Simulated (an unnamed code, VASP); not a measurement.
**MnSb: VASP beside the unnamed code**

```xyz
2
Lattice="3.1987 0.0000 0.0000 0.0000 3.1987 0.0000 0.0000 0.0000 3.1987" Properties=species:S:1:pos:R:3 pbc="T T T"
Mn    0.0000    0.0000    0.0000
Sb    1.5994    1.5994    1.5994
```

Alike in both runs: task single point; functional PBE; k mesh 12 × 12 × 12; occupations gaussian, width 0.1 eV; no spin polarisation.

```csv
,VASP,unnamed code
version,VASP 6.6.1,unnamed code
potentials or method,"VASP PAW PBE potentials, release 64 (Mn_pv, Sb)","scalar-relativistic, plane waves, PAW"
plane-wave cutoff (eV),520,420
valence electrons in the cell,18,30
```

```csv
,VASP,unnamed code,unnamed code less VASP
gap on the k mesh at the Fermi level (eV),none,none,-
pressure (GPa),-4.6,-4.5,+0.09
```

A gap of «none» marks a metal or a gap that the smearing closes. The functional is the same, so the differences come from potentials, cutoffs and numerics. VASP's potentials hold 18 valence electrons a cell and the unnamed code's 30, so a difference there can come from the potentials and not from the codes.

Spin-orbit coupling is off throughout.

How long it took:

|  | VASP | unnamed code |
| --- | --- | --- |
| wall time | not given | 2.3 s |
| run on | 1 core | 1 thread |
| processor | Intel Xeon Platinum 8259CL (Skylake/Cascade Lake) | Arm Neoverse V2 |
| launch command | `mpirun -np 1 vasp_std > vasp.out` | `dft run input.yaml --threads 1 --pin off --max-ram 2560MiB --backend cpu --events-out ev --progress --plain --runs-dir out` |

Each time is that of a single run on a host shared with other jobs, which can slow it. A run may also have computed things that aren't shown. The unnamed code was a development build. These times show the scale of the cost.
